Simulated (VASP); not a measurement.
# CsCl (P4/mmm) in VASP: further runs

The runs below take CsCl through single point, with PBE.

Everything below comes from runs of VASP 6.6.1. Logs are shortened: lines on timing, memory, paths and dates and some standing lists are left out, and cuts for length are marked.

### Step 1. The cell of the first run

It takes space group P4/mmm (No. 123, tetragonal). Conventional cell: a = 4.123 Å, b = 4.123 Å, c = 4.329 Å, α = 90.00°, β = 90.00°, γ = 90.00°. Cs (site symmetry 4/mmm) has 8 Cl at 3.63 Å and 6 Cs at 4.12 to 4.33 Å within 4.8 Å. Within 4.8 Å of Cl (site symmetry 4/mmm) lie 8 Cs at 3.63 Å and 6 Cl at 4.12 to 4.33 Å.

### Step 2. Single point, PBE (strain +0.000 along x and y, +0.050 along z)

Input file INCAR:

```
SYSTEM = CsCl
  PREC = Accurate
  ENCUT = 500
  EDIFF = 1E-6
  ISMEAR = 0
  SIGMA = 0.05
  LREAL = .FALSE.
  LASPH = .TRUE.
  NELM = 120
  ALGO = Normal
  ISIF = 2
  LWAVE = .FALSE.
  LCHARG = .TRUE.
  GGA = PE
  LELF = .TRUE.
  LVHAR = .TRUE.
  NBANDS = 15
  GGA_COMPAT = .FALSE.
```

Input file KPOINTS:

```
Automatic mesh
0
G
  6 6 6
  0 0 0
```

Input file POSCAR:

```
CsCl
1.0
    4.1230000000      0.0000000000      0.0000000000
    0.0000000000      4.1230000000      0.0000000000
    0.0000000000      0.0000000000      4.3291500000
Cs Cl
1 1
Direct
    0.0000000000      0.0000000000      0.0000000000
    0.5000000000      0.5000000000      0.5000000000
```

Potentials or basis: VASP PAW PBE potentials, release 64 (Cs_sv, Cl).

On the command line:

```console
$ cat potpaw_PBE.64/Cs_sv/POTCAR potpaw_PBE.64/Cl/POTCAR > POTCAR
$ mpirun -np 1 vasp_std > vasp.out
```

OUTCAR:

```text
SYSTEM = CsCl
   PREC = Accurate
   ENCUT = 500
   EDIFF = 1E-6
   ISMEAR = 0
   LREAL = .FALSE.
   LASPH = .TRUE.
   NELM = 120
   ISIF = 2
   GGA = PE

 ion  position               nearest neighbor table
   1  0.000  0.000  0.000-
   2  0.500  0.500  0.500-

  LATTYP: Found a simple tetragonal cell.
 ALAT       =     4.1230000000
 C/A-ratio  =     1.0500000000

  Lattice vectors:

 A1 = (   4.1230000000,   0.0000000000,   0.0000000000)
 A2 = (   0.0000000000,   4.1230000000,   0.0000000000)
 A3 = (   0.0000000000,   0.0000000000,   4.3291500000)

Analysis of symmetry for initial positions (statically):
=====================================================================
 Subroutine PRICEL returns:
 Original cell was already a primitive cell.

 Routine SETGRP: Setting up the symmetry group for a
 simple tetragonal supercell.

 Subroutine GETGRP returns: Found 16 space group operations
 (whereof 16 operations were pure point group operations)
 out of a pool of 16 trial point group operations.

The static configuration has the point symmetry D_4h.

Analysis of symmetry for dynamics (positions and initial velocities):
=====================================================================
 Subroutine PRICEL returns:
 Original cell was already a primitive cell.

 Routine SETGRP: Setting up the symmetry group for a
 simple tetragonal supercell.

 Subroutine GETGRP returns: Found 16 space group operations
 (whereof 16 operations were pure point group operations)
 out of a pool of 16 trial point group operations.

The dynamic configuration has the point symmetry D_4h.

 Subroutine INISYM returns: Found 16 space group operations
 (whereof 16 operations are pure point group operations),
 and found     1 'primitive' translations

----------------------------------------------------------------------------------------

                                     Primitive cell

  volume of cell :      73.5918

  direct lattice vectors                    reciprocal lattice vectors
     4.123000000  0.000000000  0.000000000     0.242541838  0.000000000  0.000000000
     0.000000000  4.123000000  0.000000000     0.000000000  0.242541838  0.000000000
     0.000000000  0.000000000  4.329150000     0.000000000  0.000000000  0.230992227

  length of vectors
     4.123000000  4.123000000  4.329150000     0.242541838  0.242541838  0.230992227

  position of ions in fractional coordinates (direct lattice)
     0.000000000  0.000000000  0.000000000
     0.500000000  0.500000000  0.500000000

  ion indices of the primitive-cell ions
   primitive index   ion index
                 1           1
                 2           2

----------------------------------------------------------------------------------------

 KPOINTS: Automatic mesh

Automatic generation of k-mesh.
 Grid dimensions read from file:
 generate k-points for:    6    6    6

 Generating k-lattice:

  Cartesian coordinates                     Fractional coordinates (reciprocal lattice)
     0.040423640  0.000000000  0.000000000     0.166666667  0.000000000  0.000000000
     0.000000000  0.040423640  0.000000000     0.000000000  0.166666667  0.000000000
     0.000000000  0.000000000  0.038498705     0.000000000  0.000000000  0.166666667

  Length of vectors
     0.040423640  0.040423640  0.038498705

  Shift w.r.t. Gamma in fractional coordinates (k-lattice)
     0.000000000  0.000000000  0.000000000

 Subroutine IBZKPT returns following result:
 ===========================================

 Found     40 irreducible k-points:

 Following reciprocal coordinates:
            Coordinates               Weight
  0.000000  0.000000  0.000000      1.000000
  0.166667  0.000000  0.000000      4.000000
  0.333333  0.000000  0.000000      4.000000
  0.500000  0.000000  0.000000      2.000000
  0.166667  0.166667  0.000000      4.000000
  0.333333  0.166667  0.000000      8.000000
[... 16 lines left out ...]
  0.333333  0.000000  0.333333      8.000000
  0.500000  0.000000  0.333333      4.000000
 [... further k-points ...]
   k-points           NKPTS =     40   k-points in BZ     NKDIM =     40   number of bands    NBANDS=     15
   number of dos      NEDOS =    301   number of ions     NIONS =      2
   total plane-waves  NPLWV =  28800
   dimension x,y,z NGX =    30 NGY =   30 NGZ =   32
   dimension x,y,z NGXF=    60 NGYF=   60 NGZF=   64
   ions per type =               1   1
   NGX,Y,Z   is equivalent  to a cutoff of  12.10, 12.10, 12.29 a.u.
   NGXF,Y,Z  is equivalent  to a cutoff of  24.19, 24.19, 24.58 a.u.
 SYSTEM =  CsCl
   PREC   = accura    normal or accurate (medium, high low for compatibility)
   ISTART =      0    job   : 0-new  1-cont  2-samecut
   ICHARG =      2    charge: 1-file 2-atom 10-const
   ISPIN  =      1    spin polarized calculation?
   LNONCOLLINEAR =      F non collinear calculations
   LSORBIT =      F    spin-orbit coupling
   LASPH  =      T    aspherical Exc in radial PAW
   ENCUT  =  500.0 eV  36.75 Ry    6.06 a.u.   7.52  7.52  7.89*2*pi/ulx,y,z
   NELM   =    120;   NELMIN=  2; NELMDL= -5     # of ELM steps
   EDIFF  = 0.1E-05   stopping-criterion for ELM
   LREAL  =      F    real-space projection
[... 7 lines left out ...]
   TEBEG  =    0.0;   TEEND  =   0.0 temperature during run
   PSTRESS=    0.0 pullay stress
   NELECT =      16.0000    total number of electrons
   NUPDOWN=      -1.0000    fix difference up-down
   EMIN   =  10.00;   EMAX   =-10.00  energy-range for DOS
   EFERMI =   0.00;   METHOD = LEGACY
   ISMEAR =     0;   SIGMA  =   0.05  broadening in eV -4-tet -1-fermi 0-gaus
   EFERMI_NEDOS =   21; number of points for ismear=-14 and -15
   IALGO  =     38    algorithm
   IMIX   =      4    mixing-type and parameters
     AMIX     =   0.40;   BMIX     =  1.00
     AMIX_MAG =   1.60;   BMIX_MAG =  1.00
  volume/ion in A,a.u.               =      36.80       248.31
  Fermi-wavevector in a.u.,A,eV,Ry     =   0.984400  1.860247 13.184643  0.969044
  Thomas-Fermi vector in A             =   2.115630
   LORBIT       =      0    0 simple, 1 ext, 2 COOP (PROOUT), +10 PAW based schemes
   GGA     = PE    functional components
   LHFCALC =     F    Hartree Fock is set to
   AEXX    =    0.0000 exact exchange contribution
   IVDW    =     0    specifies the selected vdW correction
   LEPSILON=     F    determine dielectric tensor
   LRPA    =     F    only Hartree local field effects (RPA)
 non-spin polarized calculation
 Gauss-broadening in eV      SIGMA  =   0.05
  energy-cutoff  :      500.00
  volume of cell :       73.59
 maximum number of plane-waves:      1920
   NGX = 15   NGY = 15   NGZ = 15

 number of electron      16.0000004 magnetization

 Free energy of the ion-electron system (eV)
  ---------------------------------------------------
  ext. energy  EPLUGINS =         0.00000000
  ---------------------------------------------------
  free energy    TOTEN  =        -6.53067732 eV

  energy without entropy =       -6.53067732  energy(sigma->0) =       -6.53067732

 E-fermi :  -0.2120     XC(G=0):  -8.0357

 val. band max:       -0.5075056271   @ k =   0.0000   0.0000   0.0000
 cond. band min:       4.4429467600   @ k =   0.0000   0.0000   0.0000
 fundamental gap:      4.9504523871
 Fermi energy:        -0.2120416791

 k-point     1 :       0.0000    0.0000    0.0000
  band No.  band energies     occupation
      1     -20.0288      2.00000
      2     -12.6704      2.00000
      3      -6.6139      2.00000
      4      -6.5052      2.00000
      5      -6.5052      2.00000
      6      -0.6433      2.00000
      7      -0.5075      2.00000
      8      -0.5075      2.00000
      9       4.4429      0.00000
     10       4.8656      0.00000
     11       4.9023      0.00000
     12       9.1660      0.00000
     13       9.1660      0.00000
     14       9.5498      0.00000
     15      12.1834      0.00000

 k-point     2 :       0.1667    0.0000    0.0000
  band No.  band energies     occupation
      1     -20.0096      2.00000
      2     -12.6736      2.00000
      3      -6.6687      2.00000
      4      -6.5796      2.00000
      5      -6.4753      2.00000
      6      -0.8430      2.00000
      7      -0.6985      2.00000
      8      -0.5446      2.00000
      9       4.9501      0.00000
     10       5.1803      0.00000
     11       5.5188      0.00000
     12       8.9157      0.00000
     13       9.2315      0.00000
     14       9.3215      0.00000
     15      11.1649      0.00000

 k-point     3 :       0.3333    0.0000    0.0000
  band No.  band energies     occupation
      1     -19.9708      2.00000
      2     -12.6824      2.00000
      3      -6.9626      2.00000
      4      -6.5087      2.00000
      5      -6.4138      2.00000
      6      -1.3959      2.00000
      7      -0.8140      2.00000
      8      -0.6231      2.00000
      9       5.4963      0.00000
     10       6.2926      0.00000
     11       7.0840      0.00000
     12       8.6098      0.00000
     13       8.8043      0.00000
     14       9.4786      0.00000
     15       9.7072      0.00000
[... 343 lines left out ...]
 k-point    23 :       0.3333    0.0000    0.3333
  band No.  band energies     occupation
      1     -19.9392      2.00000
      2     -12.6403      2.00000
      3      -7.0874      2.00000
      4      -6.9119      2.00000
      5      -6.3661      2.00000
      6      -1.1747      2.00000
      7      -0.8915      2.00000
      8      -0.5868      2.00000
      9       5.5473      0.00000
     10       6.1697      0.00000
     11       7.8348      0.00000
     12       8.1645      0.00000
     13       8.4106      0.00000
     14       8.9873      0.00000
     15      10.7012      0.00000

 k-point    24 :       0.5000    0.0000    0.3333
  band No.  band energies     occupation
      1     -19.9210      2.00000
      2     -12.6188      2.00000
      3      -7.2493      2.00000
      4      -6.9645      2.00000
      5      -6.3418      2.00000
      6      -1.1424      2.00000
      7      -0.9288      2.00000
      8      -0.5659      2.00000
      9       5.5047      0.00000
     10       5.8985      0.00000
     11       7.6514      0.00000
     12       7.9712      0.00000
     13       8.7084      0.00000
     14      10.0425      0.00000
     15      11.5280      0.00000

 [... further k-points ...]
[... 5 lines left out ...]
  --------------------------------------------------------------------------------------
  -------------------------------------------------------------------------------------
  Total        0.2795803      0.2795803     -0.3303813      0.0000000      0.0000000     -0.0000000
  in kB        6.0867838      6.0867838     -7.1927803      0.0000000      0.0000000     -0.0000000
  external PRESSURE =       1.6602624 kB  Pullay stress =       0.0000000 kB

 VOLUME and BASIS-vectors are now :
 -----------------------------------------------------------------------------
  energy-cutoff  :      500.00
  volume of cell :       73.59
      direct lattice vectors                 reciprocal lattice vectors
     4.123000000  0.000000000  0.000000000     0.242541838  0.000000000  0.000000000
     0.000000000  4.123000000  0.000000000     0.000000000  0.242541838  0.000000000
     0.000000000  0.000000000  4.329150000     0.000000000  0.000000000  0.230992227

 POSITION                                       TOTAL-FORCE (eV/Angst)
 -----------------------------------------------------------------------------------
      0.00000      0.00000      0.00000         0.000000      0.000000      0.000000
      2.06150      2.06150      2.16458         0.000000      0.000000      0.000000
 -----------------------------------------------------------------------------------
    total drift:                                0.000000      0.000000      0.000000

  FREE ENERGIE OF THE ION-ELECTRON SYSTEM (eV)
  ---------------------------------------------------
  free  energy   TOTEN  =        -6.5306773151 eV

  energy  without entropy=       -6.5306773151  energy(sigma->0) =       -6.53067732
```

Wall time 46 s (1 thread of Intel Xeon 8259CL, shared host); peak memory 0.19 GiB.

Results:

```yaml
Free_energy: -6.5307 eV
Pressure: 0.2 GPa
Band_gap_on_the_k_mesh: 4.95 eV, direct
```

Caveat: the cell differs from its parent crystal (strain +0.000 along x and y, +0.050 along z); spin-orbit coupling is left out, which moves the levels of the heavy elements.

### Step 3. Single point, PBE (strain +0.025 along x and y, +0.000 along z)

Input file INCAR:

```
ALGO = Normal
EDIFF = 1E-6
ENCUT = 500
GGA = PE
GGA_COMPAT = F
ISIF = 2
ISMEAR = 0
LASPH = T
LCHARG = F
LREAL = F
LWAVE = F
NBANDS = 15
NELM = 120
PREC = Accurate
SIGMA = 0.05
```

Input file KPOINTS:

```
k-points
0
Gamma
  6 6 6
```

Input file POSCAR:

```
CsCl
1.0
    4.2260750000      0.0000000000      0.0000000000
    0.0000000000      4.2260750000      0.0000000000
    0.0000000000      0.0000000000      4.1230000000
Cs Cl
1 1
Direct
    0.0000000000      0.0000000000      0.0000000000
    0.5000000000      0.5000000000      0.5000000000
```

Potentials or basis: VASP PAW PBE potentials, release 64 (Cs_sv, Cl).

On the command line:

```console
$ cat potpaw_PBE.64/Cs_sv/POTCAR potpaw_PBE.64/Cl/POTCAR > POTCAR
$ mpirun -np 1 vasp_std > vasp.out
```

OUTCAR:

```text
EDIFF = 1E-6
   ENCUT = 500
   GGA = PE
   ISIF = 2
   ISMEAR = 0
   LASPH = T
   LREAL = F
   NELM = 120
   PREC = Accurate

 ion  position               nearest neighbor table
   1  0.000  0.000  0.000-
   2  0.500  0.500  0.500-

  LATTYP: Found a simple tetragonal cell.
 ALAT       =     4.2260750000
 C/A-ratio  =     0.9756097561

  Lattice vectors:

 A1 = (   4.2260750000,   0.0000000000,   0.0000000000)
 A2 = (   0.0000000000,   4.2260750000,   0.0000000000)
[... 615 lines left out ...]

 [... further k-points ...]

------------------------ aborting loop because EDIFF is reached ----------------------------------------

  FORCE on cell =-STRESS in cart. coord.  units (eV):
  Direction    XX          YY          ZZ          XY          YZ          ZX
  --------------------------------------------------------------------------------------
  -------------------------------------------------------------------------------------
  Total       -0.0294183     -0.0294183      0.2809293      0.0000000      0.0000000      0.0000000
  in kB       -0.6400888     -0.6400888      6.1125152      0.0000000      0.0000000      0.0000000
  external PRESSURE =       1.6107792 kB  Pullay stress =       0.0000000 kB

 VOLUME and BASIS-vectors are now :
 -----------------------------------------------------------------------------
  energy-cutoff  :      500.00
  volume of cell :       73.64
      direct lattice vectors                 reciprocal lattice vectors
     4.226075000  0.000000000  0.000000000     0.236626184  0.000000000  0.000000000
     0.000000000  4.226075000  0.000000000     0.000000000  0.236626184  0.000000000
     0.000000000  0.000000000  4.123000000     0.000000000  0.000000000  0.242541838

 POSITION                                       TOTAL-FORCE (eV/Angst)
 -----------------------------------------------------------------------------------
      0.00000      0.00000      0.00000         0.000000      0.000000      0.000000
      2.11304      2.11304      2.06150         0.000000      0.000000      0.000000
 -----------------------------------------------------------------------------------
    total drift:                                0.000000      0.000000     -0.000000

  FREE ENERGIE OF THE ION-ELECTRON SYSTEM (eV)
  ---------------------------------------------------
  free  energy   TOTEN  =        -6.5380851392 eV

  energy  without entropy=       -6.5380851392  energy(sigma->0) =       -6.53808514
```

OSZICAR:

```text
N       E                     dE             d eps       ncg     rms          rms(c)
DAV:   1     0.901714662402E+02    0.90171E+02   -0.65409E+03  1200   0.881E+02
DAV:   2     0.205714031148E+00   -0.89966E+02   -0.82530E+02  1768   0.159E+02
DAV:   3    -0.690185476519E+01   -0.71076E+01   -0.70703E+01  1606   0.490E+01
DAV:   4    -0.697049072359E+01   -0.68636E-01   -0.68624E-01  1410   0.588E+00
DAV:   5    -0.697128531642E+01   -0.79459E-03   -0.79458E-03  1683   0.650E-01    0.233E+00
DAV:   6    -0.658465662293E+01    0.38663E+00   -0.44396E-01  1529   0.364E+00    0.167E+00
DAV:   7    -0.653739647860E+01    0.47260E-01   -0.14406E-01  1564   0.200E+00    0.111E+00
DAV:   8    -0.653812283973E+01   -0.72636E-03   -0.18828E-02  1473   0.863E-01    0.225E-01
DAV:   9    -0.653783135486E+01    0.29148E-03   -0.26528E-03  1571   0.271E-01    0.105E-01
DAV:  10    -0.653807646231E+01   -0.24511E-03   -0.36746E-04  1382   0.136E-01    0.122E-02
DAV:  11    -0.653808484445E+01   -0.83821E-05   -0.19289E-05  1543   0.293E-02    0.135E-02
DAV:  12    -0.653808513925E+01   -0.29480E-06   -0.91996E-06  1445   0.177E-02
   1 F= -.65380851E+01 E0= -.65380851E+01  d E =-.880017E-15
```

Wall time 40 s (1 thread of Intel Xeon 8259CL, shared host); peak memory 0.2 GiB.

What came out:

```yaml
Free_energy: -6.5381 eV
Pressure: 0.2 GPa
Band_gap_on_the_k_mesh: 4.98 eV, direct
```

Stress tensor (GPa, compression positive):
```
-0.06  0.00  0.00
 0.00 -0.06  0.00
 0.00  0.00  0.61
```

Levels at points of the mesh, in eV from the valence-band top:
```csv
k point,band 4,band 5,band 6,band 7,band 8,band 9,band 10,band 11,band 12,band 13
"(0.00, 0.00, 0.00)",-6.05,-5.99,-0.07,-0.07,0.00,4.98,5.36,5.41,9.66,9.87
"(0.50, 0.00, 0.00)",-5.93,-5.88,-1.12,-0.29,-0.18,6.30,7.27,8.49,9.25,9.27
"(0.50, 0.50, 0.00)",-6.68,-5.81,-0.45,-0.45,-0.03,5.79,6.05,8.02,8.02,11.35
"(0.00, 0.00, 0.50)",-5.91,-5.91,-1.13,-0.27,-0.27,6.39,7.43,8.56,9.10,9.10
"(0.50, 0.00, 0.50)",-6.66,-5.84,-0.49,-0.46,-0.11,5.87,5.87,7.73,7.84,11.49
"(0.50, 0.50, 0.50)",-6.47,-6.47,-1.04,-1.02,-1.02,8.15,8.15,8.38,10.13,10.13
```

Caveat: the cell differs from its parent crystal (strain +0.025 along x and y, +0.000 along z); spin-orbit coupling is left out, which moves the levels of the heavy elements.
